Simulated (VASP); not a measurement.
# CsBa3 (I4/mmm) in VASP: relaxation of the atoms with PBE

Aim: the relaxation of the atoms of CsBa3 with PBE.

Everything below comes from runs of VASP 6.6.1. Logs are shortened: lines on timing, memory, paths and dates and some standing lists are left out, and cuts for length are marked.

**1. The cell of the first run**

It takes space group I4/mmm (No. 139, tetragonal). The conventional cell has a = 7.089 Å, b = 7.089 Å, c = 10.443 Å, α = 90.00°, β = 90.00°, γ = 90.00°. Ba (site symmetry 4/mmm) has 8 Ba at 4.40 Å and 6 Cs at 5.01 to 5.22 Å within 5.8 Å. Ba (site symmetry -4m2) has 10 Ba at 4.40 to 5.22 Å and 4 Cs at 4.40 Å within 5.8 Å. Within 5.8 Å of Cs (site symmetry 4/mmm) lie 14 Ba at 4.40 to 5.22 Å.

**2. Relaxation of the atoms, PBE**

Input file INCAR:

```
SYSTEM = CsBa3
PREC     = Accurate       ! precision mode
ENCUT    = 520            ! plane-wave cutoff, eV
EDIFF    = 1E-6           ! SCF threshold, eV
ISMEAR   = -1             ! smearing method
SIGMA    = 0.05           ! smearing width, eV
LREAL    = .False.        ! projectors in reciprocal space
LASPH    = .True.         ! aspherical terms in the spheres
NELM     = 80             ! most SCF steps
ALGO     = Normal         ! electronic algorithm
ISIF     = 2              ! what is computed and relaxed
LWAVE    = .False.        ! write WAVECAR
LCHARG   = .False.        ! write CHGCAR
GGA      = PE             ! functional
IBRION   = 2              ! ionic algorithm
NSW      = 60             ! ionic steps
EDIFFG   = -0.01          ! ionic threshold
```

Input file KPOINTS:

```
Automatic mesh
0
Gamma
  4 4 4
  0 0 0
```

Input file POSCAR:

```
CsBa3
1.0
    0.0000000000      5.0124326400      5.2212840000
    5.0124326400      0.0000000000      5.2212840000
    5.0124326400      5.0124326400      0.0000000000
Ba Cs
3 1
Direct
    0.5000000000      0.5000000000      0.5000000000
    0.7500000000      0.7500000000      0.7500000000
    0.2500000000      0.2500000000      0.2500000000
    0.0000000000      0.0000000000      0.0000000000
```

Potentials or basis: VASP PAW PBE potentials, release 64 (Ba_sv, Cs_sv).

Command:

```sh
$ cat potpaw_PBE.64/Ba_sv/POTCAR potpaw_PBE.64/Cs_sv/POTCAR > POTCAR
$ mpirun -np 1 vasp_std > vasp.out
```

OUTCAR:

```text
SYSTEM = CsBa3
   PREC = Accurate
   ENCUT = 520
   EDIFF = 1E-6
   ISMEAR = -1
   LREAL = .False.
   LASPH = .True.
   NELM = 80
   ISIF = 2
   GGA = PE
   IBRION = 2
   NSW = 60
   EDIFFG = -0.01

 ion  position               nearest neighbor table
   1  0.500  0.500  0.500-   3 4.40   3 4.40   2 4.40   2 4.40   3 4.40   2 4.40   3 4.40   2 4.40

   2  0.750  0.750  0.750-   1 4.40   1 4.40   1 4.40   1 4.40
   3  0.250  0.250  0.250-   1 4.40   1 4.40   1 4.40   1 4.40
   4  0.000  0.000  0.000-

  LATTYP: Found a body centered tetragonal cell.
 ALAT       =     7.0886502200
 C/A-ratio  =     1.4731391275

  Lattice vectors:

 A1 = (  -5.0124326400,   0.0000000000,   5.2212840000)
 A2 = (   5.0124326400,   0.0000000000,   5.2212840000)
 A3 = (   0.0000000000,   5.0124326400,  -5.2212840000)

Analysis of symmetry for initial positions (statically):
=====================================================================
 Subroutine PRICEL returns:
 Original cell was already a primitive cell.

 Routine SETGRP: Setting up the symmetry group for a
 body centered tetragonal supercell.

 Subroutine GETGRP returns: Found 16 space group operations
 (whereof 16 operations were pure point group operations)
 out of a pool of 16 trial point group operations.

The static configuration has the point symmetry D_4h.

Analysis of symmetry for dynamics (positions and initial velocities):
=====================================================================
 Subroutine PRICEL returns:
 Original cell was already a primitive cell.

 Routine SETGRP: Setting up the symmetry group for a
 body centered tetragonal supercell.

 Subroutine GETGRP returns: Found 16 space group operations
 (whereof 16 operations were pure point group operations)
 out of a pool of 16 trial point group operations.

The dynamic configuration has the point symmetry D_4h.

 Subroutine INISYM returns: Found 16 space group operations
 (whereof 16 operations are pure point group operations),
 and found     1 'primitive' translations

----------------------------------------------------------------------------------------

                                     Primitive cell

  volume of cell :     262.3641

  direct lattice vectors                    reciprocal lattice vectors
[... 76 lines left out ...]
   LASPH  =      T    aspherical Exc in radial PAW
   ENCUT  =  520.0 eV  38.22 Ry    6.18 a.u.  13.46 13.46 13.18*2*pi/ulx,y,z
   NELM   =     80;   NELMIN=  2; NELMDL= -5     # of ELM steps
   EDIFF  = 0.1E-05   stopping-criterion for ELM
   LREAL  =      F    real-space projection
   EDIFFG = -.1E-01   stopping-criterion for IOM
   NSW    =     60    number of steps for IOM
   IBRION =      2    ionic relax: 0-MD 1-quasi-New 2-CG
   NFREE  =      1    steps in history (QN), initial steepest desc. (CG)
   ISIF   =      2    stress and relaxation
   ISYM   =      2    0-nonsym 1-usesym 2-fastsym
   POTIM  = 0.5000    time-step for ionic-motion
   TEBEG  =    0.0;   TEEND  =   0.0 temperature during run
   PSTRESS=    0.0 pullay stress
   NELECT =      39.0000    total number of electrons
   NUPDOWN=      -1.0000    fix difference up-down
   EMIN   =  10.00;   EMAX   =-10.00  energy-range for DOS
   EFERMI =   0.00;   METHOD = LEGACY
   ISMEAR =    -1;   SIGMA  =   0.05  broadening in eV -4-tet -1-fermi 0-gaus
   EFERMI_NEDOS =   21; number of points for ismear=-14 and -15
   IALGO  =     38    algorithm
   IMIX   =      4    mixing-type and parameters
     AMIX     =   0.40;   BMIX     =  1.00
     AMIX_MAG =   1.60;   BMIX_MAG =  1.00
  volume/ion in A,a.u.               =      65.59       442.63
  Fermi-wavevector in a.u.,A,eV,Ry     =   0.867218  1.638804 10.232491  0.752067
  Thomas-Fermi vector in A             =   1.985720
   LORBIT       =      0    0 simple, 1 ext, 2 COOP (PROOUT), +10 PAW based schemes
   GGA     = PE    functional components
   LHFCALC =     F    Hartree Fock is set to
   AEXX    =    0.0000 exact exchange contribution
   IVDW    =     0    specifies the selected vdW correction
   LEPSILON=     F    determine dielectric tensor
   LRPA    =     F    only Hartree local field effects (RPA)
 conjugate gradient relaxation of ions
 non-spin polarized calculation
  energy-cutoff  :      520.00
  volume of cell :      262.36
 maximum number of plane-waves:      7093
 NGX is ok and might be reduce to    54

 number of electron      38.9999998 magnetization

 Free energy of the ion-electron system (eV)
  ---------------------------------------------------
  ext. energy  EPLUGINS =         0.00000000
  ---------------------------------------------------
  free energy    TOTEN  =        -5.93251477 eV

  energy without entropy =       -5.86794767  energy(sigma->0) =       -5.90023122

 E-fermi :   1.5989     XC(G=0):  -7.2309

 val. band max:        1.5953613193   @ k =   0.2500   0.0000   0.2500
 cond. band min:       1.5993433431   @ k =   0.5000   0.0000   0.2500
 fundamental gap:      0.0039820239
 Fermi energy:         1.5989044171

 k-point     1 :       0.0000    0.0000    0.0000
  band No.  band energies     occupation
      1     -27.5015      2.00000
      2     -27.4906      2.00000
      3     -27.3643      2.00000
      4     -21.1886      2.00000
      5     -12.7169      2.00000
      6     -12.7001      2.00000
[... 327 lines left out ...]
     22       2.3515      0.00000
     23       2.5680      0.00000

------------------------ aborting loop because EDIFF is reached ----------------------------------------

  FORCE on cell =-STRESS in cart. coord.  units (eV):
  Direction    XX          YY          ZZ          XY          YZ          ZX
  --------------------------------------------------------------------------------------
  -------------------------------------------------------------------------------------
  Total        0.8751875      0.8751875      0.9016394      0.0000000      0.0000000      0.0000000
  in kB        5.3445027      5.3445027      5.5060359      0.0000000      0.0000000      0.0000000
  external PRESSURE =       5.3983471 kB  Pullay stress =       0.0000000 kB

 VOLUME and BASIS-vectors are now :
 -----------------------------------------------------------------------------
  energy-cutoff  :      520.00
  volume of cell :      262.36
      direct lattice vectors                 reciprocal lattice vectors
     0.000000000  5.012432640  5.221284000    -0.099751964  0.099751964  0.095761885
     5.012432640  0.000000000  5.221284000     0.099751964 -0.099751964  0.095761885
     5.012432640  5.012432640  0.000000000     0.099751964  0.099751964 -0.095761885

 POSITION                                       TOTAL-FORCE (eV/Angst)
 -----------------------------------------------------------------------------------
      5.01243      5.01243      5.22128        -0.000000      0.000000      0.000000
      7.51865      7.51865      7.83193        -0.000000     -0.000000      0.000000
      2.50622      2.50622      2.61064         0.000000      0.000000      0.000000
      0.00000      0.00000      0.00000        -0.000000      0.000000      0.000000
 -----------------------------------------------------------------------------------
    total drift:                                0.000000      0.000000     -0.000000

  FREE ENERGIE OF THE ION-ELECTRON SYSTEM (eV)
  ---------------------------------------------------
  free  energy   TOTEN  =        -5.9325147680 eV

  energy  without entropy=       -5.8679476683  energy(sigma->0) =       -5.90023122

 reached required accuracy - stopping structural energy minimisation
```

CONTCAR:

```text
CsBa3
   1.00000000000000
     0.0000000000000000    5.0124326400000001    5.2212839999999998
     5.0124326400000001    0.0000000000000000    5.2212839999999998
     5.0124326400000001    5.0124326400000001    0.0000000000000000
  Ba              Cs
     3     1
Direct
     0.5000000000000000    0.5000000000000000    0.5000000000000000
     0.7500000000000000    0.7500000000000000    0.7500000000000000
     0.2500000000000000    0.2500000000000000    0.2500000000000000
     0.0000000000000000    0.0000000000000000    0.0000000000000000

  0.00000000E+00  0.00000000E+00  0.00000000E+00
  0.00000000E+00  0.00000000E+00  0.00000000E+00
  0.00000000E+00  0.00000000E+00  0.00000000E+00
  0.00000000E+00  0.00000000E+00  0.00000000E+00
```

It took 75 s on 1 thread of Intel Xeon 8481C, shared host; peak memory 0.41 GiB.

Results:

```
Free energy             : -5.9325 eV
Pressure after relaxing : 0.5 GPa
Band gap on the k mesh  : zero (an odd number of electrons rules out a gap without spin polarisation)
```

Final structure:
```
Ba Cs
1.0
     0.00000    5.01243    5.22128
     5.01243    0.00000    5.22128
     5.01243    5.01243    0.00000
Ba Cs
3 1
Direct
  0.50000 0.50000 0.50000
  0.75000 0.75000 0.75000
  0.25000 0.25000 0.25000
  0.00000 0.00000 0.00000
```

Levels at points of the mesh, in eV from the Fermi level:
```tsv
k point	band 18	band 19	band 20	band 21	band 22	band 23
(0.00, 0.00, 0.00)	-0.40	-0.32	0.59	0.62	0.70	0.70
(0.50, 0.00, 0.00)	-0.95	0.34	0.41	0.42	0.44	0.53
(0.50, 0.50, 0.00)	-0.83	-0.74	-0.46	0.63	0.66	0.66
(0.50, 0.00, 0.50)	-0.78	-0.70	-0.40	0.69	0.85	0.88
```

Caveat: spin-orbit coupling is left out, which moves the levels of the heavy elements.
